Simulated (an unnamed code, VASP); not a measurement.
Two plane-wave programs on Na3WClO4

Contents of POSCAR:

```
Na3WClO4
1.0
    7.5181000000      0.0000000000      0.0000000000
    0.0000000000      7.5181000000      0.0000000000
    0.0000000000      0.0000000000      5.3600000000
Na W Cl O
6 2 2 8
Direct
    0.5000000000      0.0000000000      0.3583709926
    0.0000000000      0.5000000000      0.6416290074
    0.7500000000      0.2500000000      0.0000000000
    0.2500000000      0.2500000000      0.0000000000
    0.2500000000      0.7500000000      0.0000000000
    0.7500000000      0.7500000000      0.0000000000
    0.0000000000      0.0000000000      0.5000000000
    0.5000000000      0.5000000000      0.5000000000
    0.5000000000      0.0000000000      0.8419851710
    0.0000000000      0.5000000000      0.1580148290
    0.8093580869      0.0000000000      0.2988253803
    0.5000000000      0.3093580869      0.2988253803
    0.1906419131      0.0000000000      0.2988253803
    0.5000000000      0.6906419131      0.2988253803
    0.3093580869      0.5000000000      0.7011746197
    0.0000000000      0.1906419131      0.7011746197
    0.6906419131      0.5000000000      0.7011746197
    0.0000000000      0.8093580869      0.7011746197
```

File INCAR.step1:

```
SYSTEM = Na3WClO4
  PREC = Accurate
  ENCUT = 520
  ISMEAR = -1
  SIGMA = 0.02
  LREAL = Auto
  LASPH = .TRUE.
  NELM = 100
  NBANDS = 81
  GGA = PE
  ALGO = Normal
  EDIFF = 1E-4
  LWAVE = .TRUE.
  LCHARG = .FALSE.
```

File INCAR.step2:

```
SYSTEM = Na3WClO4
  PREC = Accurate
  ENCUT = 520
  EDIFF = 1E-8
  ISMEAR = -1
  SIGMA = 0.02
  LREAL = Auto
  LASPH = .TRUE.
  NELM = 100
  ALGO = Normal
  ISIF = 2
  LWAVE = .FALSE.
  LCHARG = .FALSE.
  METAGGA = R2SCAN
  LMIXTAU = .TRUE.
  LEFG = .TRUE.
  NBANDS = 81
  ISTART = 1
```

KPOINTS

```
Automatic mesh
0
G
  3 3 4
  0 0 0
```

Input for the unnamed code:

```yaml
crystal:
  lattice:
    - [7.5181, 0.0, 0.0]
    - [0.0, 7.5181, 0.0]
    - [0.0, 0.0, 5.36]
  atoms:
    - { symbol: Na, position: [0.5, 0.0, 0.3583709926] }
    - { symbol: Na, position: [0.0, 0.5, 0.6416290074] }
    - { symbol: Na, position: [0.75, 0.25, 0.0] }
    - { symbol: Na, position: [0.25, 0.25, 0.0] }
    - { symbol: Na, position: [0.25, 0.75, 0.0] }
    - { symbol: Na, position: [0.75, 0.75, 0.0] }
    - { symbol: W, position: [0.0, 0.0, 0.5] }
    - { symbol: W, position: [0.5, 0.5, 0.5] }
    - { symbol: Cl, position: [0.5, 0.0, 0.841985171] }
    - { symbol: Cl, position: [0.0, 0.5, 0.158014829] }
    - { symbol: O, position: [0.8093580869, 0.0, 0.2988253803] }
    - { symbol: O, position: [0.5, 0.3093580869, 0.2988253803] }
    - { symbol: O, position: [0.1906419131, 0.0, 0.2988253803] }
    - { symbol: O, position: [0.5, 0.6906419131, 0.2988253803] }
    - { symbol: O, position: [0.3093580869, 0.5, 0.7011746197] }
    - { symbol: O, position: [0.0, 0.1906419131, 0.7011746197] }
    - { symbol: O, position: [0.6906419131, 0.5, 0.7011746197] }
    - { symbol: O, position: [0.0, 0.8093580869, 0.7011746197] }
kpoints:
  mp_grid: { grid: [3, 3, 4] }
scf:
  occupations: { method: fermi_dirac, width: 0.02 }
hamiltonian:
  xc: r2scan
  pseudopotentials: { kind: paw }
output:
  forces: true
  stress: true
  populations: true
  efg:
    quadrupole_moments_barn: { Na: 0.104, Cl: -0.08112, O: -0.02558 }
    contact_densities: true
```

Alike in both runs: task electric field gradients; functional r2SCAN; k mesh 3 × 3 × 4; occupations fermi-dirac, width 0.02 eV; no spin polarisation.

```csv
,VASP,unnamed code
version,VASP 6.6.1,unnamed code
potentials or method,"VASP PAW PBE potentials, release 64 (Na_pv, W_sv, Cl, O)","plane-wave PAW, scalar-relativistic"
plane-wave cutoff (eV),520,500
valence electrons in the cell,132,144
```

|  | VASP | unnamed code | unnamed code less VASP |
| --- | --- | --- | --- |
| gap on the k mesh at the Fermi level (eV) | 5.21 | 5.21 | -0.005 |
| pressure (GPa) | -0.9 | -1.9 | -0.98 |
| traceless stress, the component that is largest in VASP (GPa) | -0.03 | -0.15 | -0.121 |
| rms of the force components (eV/Å) | 0.021 | 0.182 | +0.1611 |
| size of Vzz on the site where it differs most (V/Å²) | 97.2 | 110.2 | +12.98 |

VASP's potentials were made for PBE, not for r2SCAN. Atom by atom the forces differ by 0.197 eV/Å (rms over components). One of these differences is far larger than is usual between the two programs; its cause wasn't traced. With one functional, cell and mesh, what is left measures potentials, basis and numerics. VASP's potentials hold 132 valence electrons a cell and the unnamed code's 144, so a difference there can come from the potentials and not from the codes.

Neither program's run includes spin-orbit coupling.

Time and hardware:

|  | unnamed code | VASP |
| --- | --- | --- |
| wall time | 30 s | not given |
| run on | 2 threads | 1 core |
| processor | Arm Neoverse V1 | Intel Xeon 8259CL |
| launch command | `dft run input.yaml --threads 2 --pin off --max-ram 5120MiB --backend cpu --events-out ev --progress --plain --runs-dir out` | `mpirun -np 1 vasp_std > vasp.out` |

Each run was timed once on a host shared with other jobs, which can slow it. A time includes anything else that the run computed. The unnamed code was a development build. These times show the scale of the cost.
